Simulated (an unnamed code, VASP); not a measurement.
**Sr3Pt in VASP and in the unnamed code**

```
CELL_PARAMETERS angstrom
5.14238 0.00000 0.00000
0.00000 5.14238 0.00000
0.00000 0.00000 5.14238
ATOMIC_POSITIONS crystal
Sr 0.50000 0.00000 0.00000
Sr 0.00000 0.50000 0.00000
Sr 0.00000 0.00000 0.50000
Pt 0.50000 0.50000 0.50000
```

Alike in both runs: functional PBE; k mesh 10 × 10 × 10; occupations gaussian, width 0.1 eV; no spin polarisation.

The unnamed code relaxed the structure, and its values are those at the end. VASP's run is a single point on that final structure, the one shown.

```csv
,VASP,unnamed code
version,VASP 6.6.1,unnamed code
potentials or method,"VASP PAW PBE potentials, release 64 (Sr_sv, Pt)","scalar-relativistic, plane waves, PAW"
plane-wave cutoff (eV),520,420
valence electrons in the cell,40,48
```

|  | VASP | unnamed code | unnamed code less VASP |
| --- | --- | --- | --- |
| gap on the k mesh at the Fermi level (eV) | none | none | - |
| pressure (GPa) | 0.0 | 0.0 | -0.06 |

A gap of «none» marks a metal or a gap that the smearing closes. With one functional, cell and mesh, what is left measures potentials, basis and numerics. VASP's potentials hold 40 valence electrons a cell and the unnamed code's 48, so a difference there can come from the potentials and not from the codes.

Neither program's run includes spin-orbit coupling.

Run times:

|  | VASP | unnamed code |
| --- | --- | --- |
| wall time | not given | 30 s |
| run on | 1 core | 1 thread |
| processor | AMD EPYC 9R45 (Zen 5) | Arm Neoverse V1 |
| launch command | `mpirun -np 1 vasp_std > vasp.out` | `dft run input.yaml --threads 1 --pin off --max-ram 2048MiB --backend cpu --events-out ev --progress --plain --runs-dir out` |

Each time is that of a single run on a host shared with other jobs, which can slow it. The unnamed code's time covers its whole relaxation, of 2 steps. The unnamed code was a development build. These times show the scale of the cost.
